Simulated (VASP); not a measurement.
Here is a VASP 6.6.1 calculation.

INCAR

```
ALGO = Normal
EDIFF = 1E-6
ENCUT = 1000
GGA = PE
GGA_COMPAT = False
ISIF = 2
ISMEAR = 0
ISYM = 0
LASPH = True
LCHARG = True
LELF = True
LREAL = Auto
LVHAR = True
LWAVE = False
NBANDS = 75
NELM = 120
PREC = Accurate
SIGMA = 0.1
```

KPOINTS

```
Automatic mesh
0
Gamma
  2 2 2
  0.5 0.5 0.5
```

POSCAR

```
Si4O7
1.0
    7.3002713700     -0.3651121556     -0.1357972010
   -0.3671170839      7.7114086634      0.3288982802
   -0.1332320006      0.3286299914      6.9565884194
Si O
8 14
Direct
    0.4396426789      0.1005022785      0.1983261489
    0.5093681859      0.1814888897      0.6158639404
    0.7078164929      0.6602320964      0.8892984787
    0.2933825260      0.2693865621      0.8244475792
    1.0277520818      0.5345698844      0.6473231097
    0.1672152765      0.7685277870      0.3452935755
    0.7481661746     -0.0139745173      0.9202431614
    0.9105071547      0.5912774565      0.2628985520
    0.1985921169      0.6760134771      0.5661584749
    0.3044023542      0.0959905322      0.6996974398
    0.7439598513      0.5544564307      0.1097517807
    0.5146536670      0.2065957975      0.3824411133
    0.1316940254      0.6066559170      0.1979134966
    0.1142700982      0.3737484982      0.7764565825
    0.8936954208      0.6254234777      0.7781367054
    0.6070651295      0.0436066836      0.0796801085
    0.3105262316      0.2221887272      0.0568351348
    0.9419307764      0.7979862012      0.3295760903
    0.4912068262      0.3637297870      0.7276385108
    0.3184553519      0.9243716962      0.2852975453
    0.8989740813      0.4603690558      0.4641251097
    0.6794663328      0.0761977054      0.7050295079
```

Potentials or basis: VASP PAW PBE potentials, release 64 (Si, O_h).

Command:

```console
$ cat potpaw_PBE.64/Si/POTCAR potpaw_PBE.64/O_h/POTCAR > POTCAR
$ mpirun -np 1 vasp_std > vasp.out
```

Question: Estimate the pressure.

Answer: 0.2 GPa.

Question: What does it give for the band gap on the k mesh?

Answer: 2.16 eV.

Question: What does it give for the largest force?

Answer: 0.048 eV/Å.

Forces on the atoms (eV/Å):
```
Si   0.005 -0.011  0.017
Si   0.002 -0.007  0.010
Si  -0.024  0.003  0.005
Si  -0.017  0.017  0.010
Si  -0.001  0.006 -0.012
Si  -0.020  0.000  0.006
Si   0.014 -0.013  0.009
Si  -0.027 -0.005 -0.014
O    0.021  0.006  0.006
O   -0.020 -0.025 -0.009
O    0.007 -0.001  0.007
O    0.011  0.006 -0.019
O    0.030 -0.023 -0.030
O    0.002 -0.016  0.004
O    0.009 -0.007  0.008
O    0.005  0.005  0.007
O   -0.005  0.005  0.005
O   -0.023  0.037  0.008
O    0.016  0.035  0.007
O    0.007 -0.003 -0.007
O   -0.009 -0.016 -0.005
O    0.017  0.008 -0.016
```

The PBE single point behind this (22 atoms in its input) took 7.5 min of wall time on one MPI rank of Intel Xeon Platinum 8259CL (Skylake/Cascade Lake). The host was shared with other jobs.
